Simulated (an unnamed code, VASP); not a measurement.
**Hf4N in VASP and in the unnamed code**

```
CELL_PARAMETERS angstrom
6.34235 0.00000 0.00000
0.00000 5.01676 0.00000
0.00000 0.00000 22.16652
ATOMIC_POSITIONS crystal
Hf 0.00000 0.75000 0.18045
Hf 0.50000 0.75000 0.18045
Hf 0.25000 0.25000 0.22175
Hf 0.75000 0.25000 0.22175
Hf 0.25000 0.75000 0.29648
Hf 0.75000 0.75000 0.29648
Hf 0.00000 0.25000 0.33684
Hf 0.50000 0.25000 0.33684
N 0.00000 0.25000 0.49924
N 0.00000 0.25000 0.54887
```

Alike in both runs: task single point; functional PBE; dispersion D3(BJ); k mesh 4 × 6 × 1; occupations gaussian, width 0.1 eV; no spin polarisation.

```csv
,VASP,unnamed code
version,VASP 6.6.1,unnamed code
potentials or method,"VASP PAW PBE potentials, release 64 (Hf_pv, N)","scalar-relativistic, plane waves, PAW"
plane-wave cutoff (eV),520,420
valence electrons in the cell,90,218
```

```csv
,VASP,unnamed code,unnamed code less VASP
gap on the k mesh at the Fermi level (eV),none,none,-
rms of the force components (eV/Å),0.582,0.135,-0.4471
```

Atom by atom the forces differ by 0.462 eV/Å (rms over components). A gap of «none» marks a metal or a gap that the smearing closes. One of these differences is far larger than is usual between the two programs; its cause wasn't traced. VASP's potentials hold 90 valence electrons a cell and the unnamed code's 218, so a difference there can come from the potentials and not from the codes.

Spin-orbit coupling is off throughout. Noted on VASP's run: the standard files for N, O and F lose accuracy on very short bonds.

Run times:

|  | VASP | unnamed code |
| --- | --- | --- |
| wall time | not given | 53 s |
| run on | 1 core | 4 threads |
| processor | AMD EPYC 9R45 (Zen 5) | Arm Neoverse N1 |
| launch command | `mpirun -np 1 vasp_std > vasp.out` | `dft run input.yaml --threads 4 --pin off --max-ram 12288MiB --backend cpu --events-out ev --progress --plain --runs-dir out` |

Each run was timed once on a host shared with other jobs, which can slow it. A run may also have computed things that aren't shown. The unnamed code was a development build.
